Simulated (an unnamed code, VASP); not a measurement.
## Te: VASP beside the unnamed code

File INCAR:

```
SYSTEM = Te
PREC = Accurate
ENCUT = 520
EDIFF = 1E-6
ISMEAR = -1
SIGMA = 0.1
LREAL = .False.
LASPH = .True.
NELM = 100
ALGO = Normal
ISIF = 2
LWAVE = .False.
LCHARG = .True.
GGA = PS
LELF = .True.
LVHAR = .True.
NBANDS = 13
```

Contents of KPOINTS:

```
Automatic mesh
0
Gamma
  10 10 10
  0 0 0
```

Contents of POSCAR:

```
Te
1.0
    0.0000000000      3.5288309566      3.5288309566
    3.5288309566      0.0000000000      3.5288309566
    3.5288309566      3.5288309566      0.0000000000
Te
2
Direct
   -0.1250000000     -0.1250000000     -0.1250000000
    0.1250000000      0.1250000000      0.1250000000
```

Input for the unnamed code:

```yaml
crystal:
  lattice:
    - [0.0, 3.5288309566, 3.5288309566]
    - [3.5288309566, 0.0, 3.5288309566]
    - [3.5288309566, 3.5288309566, 0.0]
  atoms:
    - { symbol: Te, position: [-0.125, -0.125, -0.125] }
    - { symbol: Te, position: [0.125, 0.125, 0.125] }
kpoints:
  mp_grid: { grid: [10, 10, 10] }
  band_path:
    path:
      - [0.0, 0.0, 0.0]
      - [0.5, 0.0, 0.5]
      - [0.625, 0.25, 0.625]
      - [0.375, 0.375, 0.75]
      - [0.0, 0.0, 0.0]
      - [0.5, 0.5, 0.5]
      - [0.5, 0.25, 0.75]
      - [0.5, 0.0, 0.5]
    npoints: 14
scf:
  occupations: { method: fermi_dirac, width: 0.1 }
hamiltonian:
  xc: pbesol
  pseudopotentials: { kind: all_electron, lapw: { basis_error: 0.001 } }
output:
  forces: true
  stress: true
  eigenvalues: true
  populations: true
  dos: { projected: true, de: 0.2, e_range: [-14, 8] }
```

Alike in both runs: task single point; functional PBEsol; k mesh 10 × 10 × 10; occupations fermi-dirac, width 0.1 eV; no spin polarisation.

|  | VASP | unnamed code |
| --- | --- | --- |
| version | VASP 6.6.1 | unnamed code |
| potentials or method | VASP PAW PBE potentials, release 64 (Te), cutoff 520 eV | all-electron LAPW, scalar-relativistic |

|  | VASP | unnamed code | unnamed code less VASP |
| --- | --- | --- | --- |
| pressure (GPa) | 0.1 | 0.0 | -0.02 |

VASP's potentials were made for PBE, not for PBEsol. The unnamed code ran all-electron here, and VASP with PAW potentials.

Spin-orbit coupling is off throughout.

Run times:

- unnamed code: 30 s of wall time on 1 thread of an Arm Neoverse V1, started by `dft run input.yaml --threads 1 --pin off --max-ram 2048MiB --backend cpu --events-out ev --progress --plain --runs-dir out`.

Each run was timed once on a host shared with other jobs, which can slow it. A time includes anything else that the run computed. The unnamed code was a development build. These times show the scale of the cost.
